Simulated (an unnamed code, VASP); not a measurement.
**One calculation of LiF, two programs**

File INCAR:

```
SYSTEM = LiF
ALGO     = Normal         ! electronic algorithm
DIPOL    = 0.5 0.5 0.500
EDIFF    = 1E-7           ! SCF threshold, eV
ENCUT    = 520            ! plane-wave cutoff, eV
GGA      = PE             ! functional
IDIPOL   = 3            
ISIF     = 2              ! what is computed and relaxed
ISMEAR   = 0              ! smearing method
LASPH    = .True.         ! aspherical terms in the spheres
LCHARG   = .False.        ! write CHGCAR
LDIPOL   = .True.       
LREAL    = .False.        ! projectors in reciprocal space
LWAVE    = .False.        ! write WAVECAR
NBANDS   = 12             ! bands
NELM     = 80             ! most SCF steps
PREC     = Accurate       ! precision mode
SIGMA    = 0.1            ! smearing width, eV
```

File KPOINTS:

```
k-points
0
Gamma
  6 6 1
  0 0 0
```

POSCAR

```
LiF
1.0
    2.8482260000      0.0000000000      0.0000000000
    0.0000000000      2.8482260000      0.0000000000
    0.0000000000      0.0000000000     14.0000000000
Li F
1 1
Direct
    0.5000000000      0.5000000000      0.5000000000
    0.0000000000      0.0000000000      0.5000000000
```

Input for the unnamed code:

```yaml
crystal:
  lattice:
    - [2.848226, 0.0, 0.0]
    - [0.0, 2.848226, 0.0]
    - [0.0, 0.0, 14.0]
  atoms:
    - { symbol: Li, position: [0.5, 0.5, 0.5] }
    - { symbol: F, position: [0.0, 0.0, 0.5] }
  periodic: [true, true, false]
basis:
  ecutwfc: 420
kpoints:
  mp_grid: { grid: [6, 6, 1] }
hamiltonian:
  xc: pbe
scf:
  occupations: { method: gaussian, width: 0.1 }
  lower_state_search: "off"
output:
  forces: true
  stress: true
  eigenvalues: true
```

Alike in both runs: task single point; functional PBE; k mesh 6 × 6 × 1; occupations gaussian, width 0.1 eV; no spin polarisation.

|  | VASP | unnamed code |
| --- | --- | --- |
| version | VASP 6.6.1 | unnamed code |
| potentials or method | VASP PAW PBE potentials, release 64 (Li_sv, F) | scalar-relativistic, plane waves, PAW |
| plane-wave cutoff (eV) | 520 | 420 |
| valence electrons in the cell | 10 | 10 |

|  | VASP | unnamed code | unnamed code less VASP |
| --- | --- | --- | --- |
| gap on the k mesh at the Fermi level (eV) | 6.12 | 6.14 | +0.013 |
| least direct gap on the mesh (eV) | 6.41 | 6.42 | +0.013 |

The functional is the same, so the differences come from potentials, cutoffs and numerics. The unnamed code's warnings: slab cell height set.

Noted on VASP's run: the cutoff is under 1.25 times that of the potentials, so the pressure is a little rough.

Run times:

|  | unnamed code | VASP |
| --- | --- | --- |
| wall time | 1.7 s | not given |
| run on | 1 thread | 1 core |
| processor | Arm Neoverse V2 | Intel Xeon Platinum 8259CL (Skylake/Cascade Lake) |
| launch command | `dft run input.yaml --threads 1 --pin off --max-ram 2048MiB --backend cpu --events-out ev --progress --plain --runs-dir out` | `mpirun -np 1 vasp_std > vasp.out` |

Each time is that of a single run on a shared host, so it is rough. A run may also have computed things that aren't shown. The unnamed code was a development build. These times show the scale of the cost.
